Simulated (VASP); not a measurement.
Set up this calculation in VASP 6.6.1, as the native input.

* Task: single point
* Functional: PBE
* Dispersion: D3(BJ)
* Potentials or basis: VASP PAW PBE potentials, release 64 (Pt, Te)
* Cutoff: 400 eV
* k mesh: 9 × 9 × 1
* Occupations: gaussian, width 0.1 eV
* Spin: no spin polarisation
* Dipole correction: yes
* Further INCAR settings: ALGO = Normal; EDIFF = 1e-06; NBANDS = 18; NELMDL = -8

The structure of Te2Pt lies in POSCAR:

```
Te2Pt
1.0
    3.8321012224      0.0000000000      0.0000000000
   -1.9160506112      3.3186970085      0.0000000000
    0.0000000000      0.0000000000     23.7912356761
Pt Te
1 2
Direct
    0.0000000000      0.0000000000      0.2552540356
    0.3333333333      0.6666666667      0.3213627885
    0.3333333333      0.6666666667      0.1891452828
```

The input as run:

INCAR

```
PREC = Accurate ; ENCUT = 400
EDIFF = 1E-6 ; ISMEAR = 0
SIGMA = 0.1 ; LREAL = False
LASPH = True ; NELM = 120
ALGO = Normal ; ISIF = 2
LWAVE = False ; LCHARG = False
LDIPOL = True ; IDIPOL = 3
DIPOL = 0.5 0.5 0.255 ; GGA = PE
IVDW = 12 ; NBANDS = 18
GGA_COMPAT = False ; NELMDL = -8
```

KPOINTS

```
Automatic mesh
0
Gamma
  9 9 1
```

Potentials or basis: VASP PAW PBE potentials, release 64 (Pt, Te).

Run with:

```sh
$ cat potpaw_PBE.64/Pt/POTCAR potpaw_PBE.64/Te/POTCAR > POTCAR
$ mpirun -np 1 vasp_std > vasp.out
```

It gave:

```json
{
 "Largest force": "0.015 eV/Å",
 "Band gap on the k mesh": "zero (bands 11 and 12 overlap by 1.12 eV)",
 "Dispersion energy per atom": "-0.360 eV"
}
```

Caveat: spin-orbit coupling is left out, which moves the levels of the heavy elements.

It took 2.1 min on 1 thread of Intel Xeon 8481C, with other jobs on the host, peak memory 0.35 GiB.
